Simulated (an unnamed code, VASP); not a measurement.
**One calculation of Hg, two programs**

The input INCAR:

```
  PREC = Accurate
  ENCUT = 520
  EDIFF = 1E-7
  ISMEAR = -1
  SIGMA = 0.1
  LREAL = F
  LASPH = T
  NELM = 60
  ALGO = Normal
  ISIF = 2
  LWAVE = F
  LCHARG = T
  GGA = B5
  ALDAX = 1.0
  AGGAX = 1.0
  AGGAC = 1.0
  ALDAC = 0.0
  LELF = T
  LVHAR = T
  NBANDS = 19
```

Contents of KPOINTS:

```
regular mesh
0
Gamma
  7 7 4
```

The input POSCAR:

```
Hg
1.0
    6.0115092506      0.0000000000      0.0000000000
   -3.0057546253      5.2061197261      0.0000000000
    0.0000000000      0.0000000000      9.2391071294
Hg
2
Direct
    0.3333333333      0.6666666667      0.2500000000
    0.6666666667      0.3333333333      0.7500000000
```

Input for the unnamed code:

```yaml
crystal:
  lattice:
    - [6.0115092506, 0.0, 0.0]
    - [-3.0057546253, 5.2061197261, 0.0]
    - [0.0, 0.0, 9.2391071294]
  atoms:
    - { symbol: Hg, position: [0.3333333333, 0.6666666667, 0.25] }
    - { symbol: Hg, position: [0.6666666667, 0.3333333333, 0.75] }
hamiltonian:
  xc: blyp
  pseudopotentials:
    kind: paw
    paw:
      Hg: "pseudopotentials/Hg.paw"
basis:
  ecutwfc: 420
  fft_grid_basis: typed
kpoints:
  mp_grid: { grid: [7, 7, 4], shift: [0, 0, 0] }
magnetization:
  spin_polarized: false
scf:
  occupations: { method: fermi_dirac, width: 0.1 }
  lower_state_search: "off"
output:
  stress: true
```

Alike in both runs: task single point; functional BLYP; k mesh 7 × 7 × 4; occupations fermi-dirac, width 0.1 eV; no spin polarisation.

```csv
,VASP,unnamed code
version,VASP 6.6.1,unnamed code
potentials or method,"VASP PAW PBE potentials, release 64 (Hg)","plane waves (420 eV) with PAW, scalar-relativistic"
plane-wave cutoff (eV),520,420
valence electrons in the cell,24,40
```

|  | VASP | unnamed code | unnamed code less VASP |
| --- | --- | --- | --- |
| pressure (GPa) | 0.0 | 0.0 | +0.02 |

VASP's potentials were made for PBE, not for BLYP. The functional is the same, so the differences come from potentials, cutoffs and numerics. VASP's potentials hold 24 valence electrons a cell and the unnamed code's 40, so a difference there can come from the potentials and not from the codes.

Neither program's run includes spin-orbit coupling.
